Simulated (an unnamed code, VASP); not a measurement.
One calculation of CdS, two programs

The input POSCAR:

```
CdS
1.0
    0.0000000000      2.5639879845      2.7267765442
    2.5639879845      0.0000000000      2.7267765442
    2.5639879845      2.5639879845      0.0000000000
Cd S
1 1
Direct
    0.0000000000      0.0000000000      0.0000000000
    0.5000000000      0.5000000000      0.5000000000
```

The input INCAR.step1:

```
PREC     = Accurate       # precision mode
ENCUT    = 700            # plane-wave cutoff, eV
ISMEAR   = -1             # smearing method
SIGMA    = 0.02           # smearing width, eV
LREAL    = False          # projectors in reciprocal space
LASPH    = True           # aspherical terms in the spheres
NELM     = 120            # most SCF steps
NBANDS   = 20             # bands
GGA      = PE             # functional
ALGO     = Normal         # electronic algorithm
EDIFF    = 1E-5           # SCF threshold, eV
LWAVE    = True           # write WAVECAR
LCHARG   = False          # write CHGCAR
GGA_COMPAT= False
```

File INCAR.step2:

```
PREC     = Accurate       # precision mode
ENCUT    = 700            # plane-wave cutoff, eV
EDIFF    = 1E-6           # SCF threshold, eV
ISMEAR   = -1             # smearing method
SIGMA    = 0.02           # smearing width, eV
LREAL    = False          # projectors in reciprocal space
LASPH    = True           # aspherical terms in the spheres
NELM     = 120            # most SCF steps
ALGO     = Normal         # electronic algorithm
ISIF     = 2              # what is computed and relaxed
LWAVE    = False          # write WAVECAR
LCHARG   = False          # write CHGCAR
METAGGA  = R2SCAN         # meta-GGA
LMIXTAU  = True         
NBANDS   = 20             # bands
ISTART   = 1            
GGA_COMPAT= False
```

KPOINTS

```
regular mesh
0
Gamma
  8 8 8
```

Input for the unnamed code:

```yaml
crystal:
  lattice:
    - [0.0, 2.5639879845, 2.7267765442]
    - [2.5639879845, 0.0, 2.7267765442]
    - [2.5639879845, 2.5639879845, 0.0]
  atoms:
    - { symbol: Cd, position: [0.0, 0.0, 0.0] }
    - { symbol: S, position: [0.5, 0.5, 0.5] }
kpoints:
  mp_grid: { grid: [8, 8, 8] }
  band_path:
    path:
      - [0.0, 0.0, 0.0]
      - [0.5, 0.0, 0.5]
      - [0.625, 0.25, 0.625]
      - [0.375, 0.375, 0.75]
      - [0.5, 0.5, 0.5]
      - [0.5, 0.25, 0.75]
    npoints: 1
hamiltonian:
  xc: r2scan
scf:
  occupations: { method: fermi_dirac, width: 0.02 }
  n_extra_bands: 4
output:
  forces: true
  stress: true
  eigenvalues: true
```

Change from the starting cell: biaxial_xy strain -6.0%.

Alike in both runs: task single point; functional r2SCAN; k mesh 8 × 8 × 8; occupations fermi-dirac, width 0.02 eV; no spin polarisation.

|  | VASP | unnamed code |
| --- | --- | --- |
| version | VASP 6.6.1 | unnamed code |
| potentials or method | VASP PAW PBE potentials, release 64 (Cd_sv_GW, S) | plane waves, PAW |
| plane-wave cutoff (eV) | 700 | 500 |
| valence electrons in the cell | 26 | 26 |

```tsv
	VASP	unnamed code	unnamed code less VASP
pressure (GPa)	14.2	14.3	+0.17
traceless stress, the component that is largest in VASP (GPa)	-6.59	-6.67	-0.075
```

VASP's potentials were made for PBE, not for r2SCAN.
